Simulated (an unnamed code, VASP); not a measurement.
One calculation of BN, two programs

Contents of INCAR:

```
PREC = Accurate ; ENCUT = 520
EDIFF = 1E-6 ; ISMEAR = 0
SIGMA = 0.05 ; LREAL = F
LASPH = T ; NELM = 100
ALGO = Normal ; ISIF = 2
LWAVE = F ; LCHARG = F
GGA = PE ; NBANDS = 16
```

File KPOINTS:

```
regular mesh
0
Gamma
  12 12 4
```

Contents of POSCAR:

```
BN
1.0
    2.5039917043      0.0000000000      0.0000000000
   -1.2519958522      2.1685204268      0.0000000000
    0.0000000000      0.0000000000      6.6612000000
B N
2 2
Direct
    0.3679191270      0.7358382540      0.2500000000
    0.6666666667      0.3333333333      0.7500000000
    0.3333333333      0.6666666667      0.7500000000
    0.6666666667      0.3333333333      0.2500000000
```

Input for the unnamed code:

```yaml
crystal:
  lattice:
    - [2.5039917043, 0.0, 0.0]
    - [-1.2519958522, 2.1685204268, 0.0]
    - [0.0, 0.0, 6.6612]
  atoms:
    - { symbol: B, position: [0.367919127, 0.735838254, 0.25] }
    - { symbol: B, position: [0.6666666667, 0.3333333333, 0.75] }
    - { symbol: "N", position: [0.3333333333, 0.6666666667, 0.75] }
    - { symbol: "N", position: [0.6666666667, 0.3333333333, 0.25] }
basis:
  ecutwfc: 420
kpoints:
  mp_grid: { grid: [12, 12, 4] }
hamiltonian:
  xc: pbe
scf:
  occupations: { method: gaussian, width: 0.05 }
output:
  forces: true
  stress: true
  eigenvalues: true
```

Alike in both runs: task single point; functional PBE; k mesh 12 × 12 × 4; occupations gaussian, width 0.05 eV; no spin polarisation.

```csv
,VASP,unnamed code
version,VASP 6.6.1,unnamed code
potentials or method,"VASP PAW PBE potentials, release 64 (B, N)","scalar-relativistic, plane waves, PAW"
plane-wave cutoff (eV),520,420
valence electrons in the cell,16,16
```

VASP gave:

* gap on the k mesh at the Fermi level (eV): 3.47
* least direct gap on the mesh (eV): 4.10
* pressure (GPa): 8.4
* traceless stress, the component that is largest in VASP (GPa): 14.39
* rms of the force components (eV/Å): 3.224

Question: Estimate the unnamed code's values.

Answer: gap on the k mesh at the Fermi level (eV): 3.48; least direct gap on the mesh (eV): 4.11; pressure (GPa): 8.4; traceless stress, the component that is largest in VASP (GPa): 14.30; rms of the force components (eV/Å): 3.229.

Atom by atom the forces differ by 0.005 eV/Å (rms over components).

Time and hardware:

|  | unnamed code | VASP |
| --- | --- | --- |
| wall time | 5.4 s | not given |
| run on | 1 thread | 1 core |
| processor | AMD EPYC 7R43 (Zen 3) | Intel Xeon Platinum 8559C (Emerald Rapids) |
| launch command | `dft run input.yaml --threads 1 --pin off --max-ram 2560MiB --backend cpu --events-out ev --progress --plain --runs-dir out` | `mpirun -np 1 vasp_std > vasp.out` |

Each run was timed once on a host shared with other jobs, which can slow it. A run may also have computed things that aren't shown. The unnamed code was a development build.
